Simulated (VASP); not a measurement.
# PbSe in VASP: single point with HSE06

Aim: the single point of PbSe with HSE06.

All numbers are computed with VASP 6.6.1; they aren't measurements. Logs are shortened: lines on timing, memory, paths and dates and some standing lists are left out, and cuts for length are marked.

### 1 The cell of the first run

The typed cell holds 4 atoms: a = 7.225 Å, b = 4.347 Å, c = 7.225 Å, α = 72.49°, β = 35.01°, γ = 72.49°.

### 2 Single point, HSE06

File POSCAR:

```
PbSe
1.0
    0.0000000000      6.5386896052      3.0736697802
    3.0736711420      0.0000000000      3.0736697802
    3.0736711420      6.5386896052      0.0000000000
Pb Se
2 2
Direct
    0.1324252531      0.8506268962      0.1493731038
    0.8506268962      0.1324252531      0.8675747469
    0.6373131566      0.3456356941      0.6543643059
    0.3456356941      0.6373131566      0.3626868434
```

File INCAR.step1:

```
ALGO = Normal ; EDIFF = 1E-5
ENCUT = 520 ; GGA = PE
ISIF = 2 ; ISMEAR = 0
KPAR = 4 ; LASPH = T
LCHARG = F ; LREAL = F
LWAVE = T ; NBANDS = 28
NELM = 60 ; PREC = Accurate
SIGMA = 0.01
```

File INCAR.step2:

```
ALGO = Normal ; EDIFF = 1E-6
ENCUT = 520 ; GGA = PE
HFSCREEN = 0.2079 ; ISIF = 2
ISMEAR = 0 ; ISTART = 1
KPAR = 4 ; LASPH = T
LCHARG = F ; LHFCALC = T
LREAL = F ; LWAVE = F
NBANDS = 28 ; NELM = 60
PREC = Accurate ; PRECFOCK = Normal
SIGMA = 0.01
```

File KPOINTS:

```
k-points
0
Gamma
  4 4 4
```

Potentials or basis: VASP PAW PBE potentials, release 64 (Pb_d, Se).

Started as:

```console
> cat potpaw_PBE.64/Pb_d/POTCAR potpaw_PBE.64/Se/POTCAR > POTCAR
> cp INCAR.step1 INCAR
> mpirun -np 4 vasp_std > vasp.out
> cp INCAR.step2 INCAR
> mpirun -np 4 vasp_std > vasp.out
```

OUTCAR:

```text
EDIFF = 1E-6
   ENCUT = 520
   GGA = PE
   HFSCREEN = 0.2079
   ISIF = 2
   ISMEAR = 0
   ISTART = 1
   LASPH = T
   LHFCALC = T
   LREAL = F
   NELM = 60
   PREC = Accurate
   PRECFOCK = Normal

 ion  position               nearest neighbor table
   1  0.132  0.851  0.149-   4 2.79   3 3.07   3 3.07   3 3.07   3 3.07   2 3.69
   2  0.851  0.132  0.868-   3 2.79   4 3.07   4 3.07   4 3.07   4 3.07   1 3.69
   3  0.637  0.346  0.654-   2 2.79   1 3.07   1 3.07   1 3.07   1 3.07
   4  0.346  0.637  0.363-   1 2.79   2 3.07   2 3.07   2 3.07   2 3.07

  LATTYP: Found a body centered tetragonal cell.
 ALAT       =     4.3468264524
 C/A-ratio  =     3.0084889180

  Lattice vectors:

 A1 = (   0.0000000000,  -6.5386896052,  -3.0736697802)
 A2 = (   0.0000000000,  -6.5386896052,   3.0736697802)
 A3 = (  -3.0736711420,   6.5386896052,   0.0000000000)

Analysis of symmetry for initial positions (statically):
=====================================================================
 Subroutine PRICEL returns:
 Original cell was already a primitive cell.

 Routine SETGRP: Setting up the symmetry group for a
 body centered tetragonal supercell.

 Subroutine GETGRP returns: Found  4 space group operations
 (whereof  4 operations were pure point group operations)
 out of a pool of 16 trial point group operations.

The static configuration has the point symmetry C_2v.

Analysis of symmetry for dynamics (positions and initial velocities):
=====================================================================
 Subroutine PRICEL returns:
 Original cell was already a primitive cell.

 Routine SETGRP: Setting up the symmetry group for a
 body centered tetragonal supercell.

 Subroutine GETGRP returns: Found  4 space group operations
 (whereof  4 operations were pure point group operations)
 out of a pool of 16 trial point group operations.

The dynamic configuration has the point symmetry C_2v.

 Subroutine INISYM returns: Found  4 space group operations
 (whereof  4 operations are pure point group operations),
 and found     1 'primitive' translations

----------------------------------------------------------------------------------------

                                     Primitive cell

  volume of cell :     123.5479

  direct lattice vectors                    reciprocal lattice vectors
     0.000000000  6.538689605  3.073669780    -0.162671925  0.076467921  0.162671997
     3.073671142  0.000000000  3.073669780     0.162671925 -0.076467921  0.162671997
     3.073671142  6.538689605  0.000000000     0.162671925  0.076467921 -0.162671997

  length of vectors
     7.225088766  4.346826452  7.225089345     0.242428704  0.242428704  0.242428704

  position of ions in fractional coordinates (direct lattice)
     0.132425253  0.850626896  0.149373104
     0.850626896  0.132425253  0.867574747
     0.637313157  0.345635694  0.654364306
     0.345635694  0.637313157  0.362686843

  ion indices of the primitive-cell ions
   primitive index   ion index
                 1           1
                 2           2
                 3           3
                 4           4

----------------------------------------------------------------------------------------

 KPOINTS: k-points

Automatic generation of k-mesh.
 Grid dimensions read from file:
 generate k-points for:    4    4    4

 Generating k-lattice:

  Cartesian coordinates                     Fractional coordinates (reciprocal lattice)
    -0.040667981  0.019116980  0.040667999     0.250000000  0.000000000  0.000000000
     0.040667981 -0.019116980  0.040667999     0.000000000  0.250000000  0.000000000
     0.040667981  0.019116980 -0.040667999     0.000000000  0.000000000  0.250000000

  Length of vectors
     0.060607176  0.060607176  0.060607176

  Shift w.r.t. Gamma in fractional coordinates (k-lattice)
     0.000000000  0.000000000  0.000000000

 Subroutine IBZKPT returns following result:
 ===========================================

 Found     18 irreducible k-points:

 Following reciprocal coordinates:
            Coordinates               Weight
  0.000000  0.000000  0.000000      1.000000
  0.250000 -0.000000  0.000000      8.000000
  0.500000 -0.000000  0.000000      4.000000
  0.250000  0.250000  0.000000      2.000000
  0.000000 -0.250000 -0.250000      2.000000
  0.500000  0.250000  0.000000      8.000000
[... 10 lines left out ...]
  0.250000 -0.250000  0.500000      2.000000
  0.500000  0.000000  0.500000      1.000000
   k-points           NKPTS =     18   k-points in BZ     NKDIM =     64   number of bands    NBANDS=     28
   number of dos      NEDOS =    301   number of ions     NIONS =      4
   total plane-waves  NPLWV =  93312
   dimension x,y,z NGX =    54 NGY =   32 NGZ =   54
   dimension x,y,z NGXF=   108 NGYF=   64 NGZF=  108
   ions per type =               2   2
   NGX,Y,Z   is equivalent  to a cutoff of  12.43, 12.24, 12.43 a.u.
   NGXF,Y,Z  is equivalent  to a cutoff of  24.85, 24.48, 24.85 a.u.
 SYSTEM =  unknown system
   PREC   = accura    normal or accurate (medium, high low for compatibility)
   ISTART =      1    job   : 0-new  1-cont  2-samecut
   ICHARG =      0    charge: 1-file 2-atom 10-const
   ISPIN  =      1    spin polarized calculation?
   LNONCOLLINEAR =      F non collinear calculations
   LSORBIT =      F    spin-orbit coupling
   LASPH  =      T    aspherical Exc in radial PAW
   ENCUT  =  520.0 eV  38.22 Ry    6.18 a.u.  13.43  8.08 13.43*2*pi/ulx,y,z
   NELM   =     60;   NELMIN=  2; NELMDL=  0     # of ELM steps
   EDIFF  = 0.1E-05   stopping-criterion for ELM
   LREAL  =      F    real-space projection
   EDIFFG = 0.1E-04   stopping-criterion for IOM
   NSW    =      0    number of steps for IOM
   IBRION =     -1    ionic relax: 0-MD 1-quasi-New 2-CG
   NFREE  =      0    steps in history (QN), initial steepest desc. (CG)
   ISIF   =      2    stress and relaxation
   ISYM   =      3    0-nonsym 1-usesym 2-fastsym
   POTIM  = 0.5000    time-step for ionic-motion
   TEBEG  =    0.0;   TEEND  =   0.0 temperature during run
   PSTRESS=    0.0 pullay stress
   NELECT =      40.0000    total number of electrons
   NUPDOWN=      -1.0000    fix difference up-down
   EMIN   =  10.00;   EMAX   =-10.00  energy-range for DOS
   EFERMI =   0.00;   METHOD = LEGACY
   ISMEAR =     0;   SIGMA  =   0.01  broadening in eV -4-tet -1-fermi 0-gaus
   EFERMI_NEDOS =   21; number of points for ismear=-14 and -15
   IALGO  =     38    algorithm
   IMIX   =      1    mixing-type and parameters
     AMIX     =   0.40;   BMIX     =  1.00
     AMIX_MAG =   1.60;   BMIX_MAG =  1.00
  volume/ion in A,a.u.               =      30.89       208.44
  Fermi-wavevector in a.u.,A,eV,Ry     =   1.124130  2.124297 17.193238  1.263667
  Thomas-Fermi vector in A             =   2.260800
   LORBIT       =      0    0 simple, 1 ext, 2 COOP (PROOUT), +10 PAW based schemes
   GGA     = PE    functional components
   LHFCALC =     T    Hartree Fock is set to
   PRECFOCK=normal    Normal, Fast or Accurate (Low or Medium for compatibility)
   ENCUT4O =  -1.0   cutoff for four orbital integrals eV
   NKREDX  =     1    reduce k-point grid by
   NKREDY  =     1    reduce k-point grid by
   NKREDZ  =     1    reduce k-point grid by
   AEXX    =    0.2500 exact exchange contribution
   HFSCREEN=    0.2079 screening length (either q_TF or 0.3 A-1)
   HFSCREENC=   0.2079 screening length for correlation (either q_TF or 0.3 A-1)
   ENCUTFOCK=  -1.0 apply spherical cutoff to Coloumb kernel
   IVDW    =     0    specifies the selected vdW correction
   LEPSILON=     F    determine dielectric tensor
   LRPA    =     F    only Hartree local field effects (RPA)
 non-spin polarized calculation
 Gauss-broadening in eV      SIGMA  =   0.01
  energy-cutoff  :      520.00
  volume of cell :      123.55
 maximum number of plane-waves:      3352
 NGX is ok and might be reduce to    54

 number of electron      40.0000001 magnetization

 Free energy of the ion-electron system (eV)
  ---------------------------------------------------
  ext. energy  EPLUGINS =         0.00000000
  ---------------------------------------------------
  free energy    TOTEN  =       -19.17159924 eV

  energy without entropy =      -19.17159924  energy(sigma->0) =      -19.17159924

 E-fermi :   3.7407     XC(G=0):  -7.5719

 val. band max:        3.6793932015   @ k =   0.0000   0.0000   0.0000
 cond. band min:       4.8123955604   @ k =   0.5000   0.0000   0.5000
 fundamental gap:      1.1330023590
 Fermi energy:         3.7406660231

 k-point     1 :       0.0000    0.0000    0.0000
  band No.  band energies     occupation
      1     -14.6633      2.00000
      2     -14.6192      2.00000
      3     -14.5897      2.00000
      4     -14.5807      2.00000
      5     -14.5780      2.00000
      6     -14.5621      2.00000
[... 20 lines left out ...]
     27      10.5428      0.00000
     28      10.5428      0.00000

 k-point     2 :       0.2500   -0.0000    0.0000
  band No.  band energies     occupation
      1     -14.6583      2.00000
      2     -14.5978      2.00000
      3     -14.5940      2.00000
      4     -14.5822      2.00000
      5     -14.5765      2.00000
      6     -14.5672      2.00000
[... 20 lines left out ...]
     27      10.7590      0.00000
     28      11.5014      0.00000

 k-point     3 :       0.5000   -0.0000    0.0000
  band No.  band energies     occupation
      1     -14.6538      2.00000
      2     -14.6034      2.00000
      3     -14.6024      2.00000
      4     -14.5839      2.00000
      5     -14.5646      2.00000
      6     -14.5616      2.00000
[... 20 lines left out ...]
     27      11.7575      0.00000
     28      12.9265      0.00000

 k-point     4 :       0.2500    0.2500    0.0000
  band No.  band energies     occupation
      1     -14.6440      2.00000
      2     -14.6427      2.00000
      3     -14.6009      2.00000
      4     -14.5696      2.00000
      5     -14.5640      2.00000
      6     -14.5578      2.00000
[... 20 lines left out ...]
     27      11.2959      0.00000
     28      12.1281      0.00000

 k-point     5 :       0.0000   -0.2500   -0.2500
  band No.  band energies     occupation
      1     -14.6440      2.00000
      2     -14.6427      2.00000
      3     -14.6009      2.00000
      4     -14.5696      2.00000
      5     -14.5640      2.00000
      6     -14.5578      2.00000
[... 20 lines left out ...]
     27      11.2959      0.00000
     28      12.1281      0.00000

 k-point     6 :       0.5000    0.2500    0.0000
  band No.  band energies     occupation
      1     -14.6817      2.00000
      2     -14.6553      2.00000
      3     -14.6010      2.00000
      4     -14.5674      2.00000
      5     -14.5549      2.00000
      6     -14.5523      2.00000
[... 277 lines left out ...]
      5     -14.5683      2.00000
      6     -14.5344      2.00000
[... 20 lines left out ...]
     27      11.1291      0.00000
     28      11.1291      0.00000

 k-point    16 :       0.5000   -0.2500    0.2500
  band No.  band energies     occupation
      1     -14.6976      2.00000
      2     -14.6204      2.00000
      3     -14.5955      2.00000
      4     -14.5729      2.00000
      5     -14.5612      2.00000
      6     -14.5548      2.00000
[... 20 lines left out ...]
     27      10.2845      0.00000
     28      12.4199      0.00000

 k-point    17 :       0.2500   -0.2500    0.5000
  band No.  band energies     occupation
      1     -14.6976      2.00000
      2     -14.6204      2.00000
      3     -14.5955      2.00000
      4     -14.5729      2.00000
      5     -14.5612      2.00000
      6     -14.5548      2.00000
[... 20 lines left out ...]
     27      10.2845      0.00000
     28      12.4199      0.00000

 k-point    18 :       0.5000    0.0000    0.5000
  band No.  band energies     occupation
      1     -14.7353      2.00000
      2     -14.5927      2.00000
      3     -14.5785      2.00000
      4     -14.5751      2.00000
      5     -14.5643      2.00000
      6     -14.5618      2.00000
[... 20 lines left out ...]
     27      10.9133      0.00000
     28      11.0404      0.00000

------------------------ aborting loop because EDIFF is reached ----------------------------------------

  FORCE on cell =-STRESS in cart. coord.  units (eV):
  Direction    XX          YY          ZZ          XY          YZ          ZX
  --------------------------------------------------------------------------------------
  -------------------------------------------------------------------------------------
  Total        0.4735947      0.2930305      0.4736490      0.0000000      0.0000000      0.0000000
  in kB        6.1416079      3.8000392      6.1423127      0.0000000      0.0000000      0.0000000
  external PRESSURE =       5.3613199 kB  Pullay stress =       0.0000000 kB

 VOLUME and BASIS-vectors are now :
 -----------------------------------------------------------------------------
  energy-cutoff  :      520.00
  volume of cell :      123.55
      direct lattice vectors                 reciprocal lattice vectors
     0.000000000  6.538689605  3.073669780    -0.162671925  0.076467921  0.162671997
     3.073671142  0.000000000  3.073669780     0.162671925 -0.076467921  0.162671997
     3.073671142  6.538689605  0.000000000     0.162671925  0.076467921 -0.162671997

 POSITION                                       TOTAL-FORCE (eV/Angst)
 -----------------------------------------------------------------------------------
      3.07367      1.84259      3.02158         0.000000      0.151672     -0.000045
      3.07367     11.23479      3.02158         0.000000     -0.151672     -0.000045
      3.07367      8.44588      3.02126         0.000000      0.149813      0.000045
      3.07367      4.63150      3.02126         0.000000     -0.149813      0.000045
 -----------------------------------------------------------------------------------
    total drift:                                0.000009      0.000002      0.000053

  FREE ENERGIE OF THE ION-ELECTRON SYSTEM (eV)
  ---------------------------------------------------
  free  energy   TOTEN  =       -19.1715992355 eV

  energy  without entropy=      -19.1715992355  energy(sigma->0) =      -19.17159924
```

Run time: 71 min. Hardware: 4 MPI ranks of Intel Xeon Platinum 8259CL at 2.50GHz (Skylake/Cascade Lake), shared host; peak memory 0.48 GiB.

Results:

```
Free energy            : -19.1716 eV
Pressure               : 0.5 GPa
Largest force          : 0.152 eV/Å
Band gap on the k mesh : 1.13 eV (least direct gap 1.68 eV)
```

Forces on the atoms (eV/Å):
```
Pb   0.000  0.152  0.000
Pb   0.000 -0.152  0.000
Se   0.000  0.150  0.000
Se   0.000 -0.150  0.000
```

Caveat: the PAW data sets were made with another functional, which shifts forces and pressure a little; spin-orbit coupling is left out, which moves the levels of the heavy elements. A k mesh can miss the band edges.
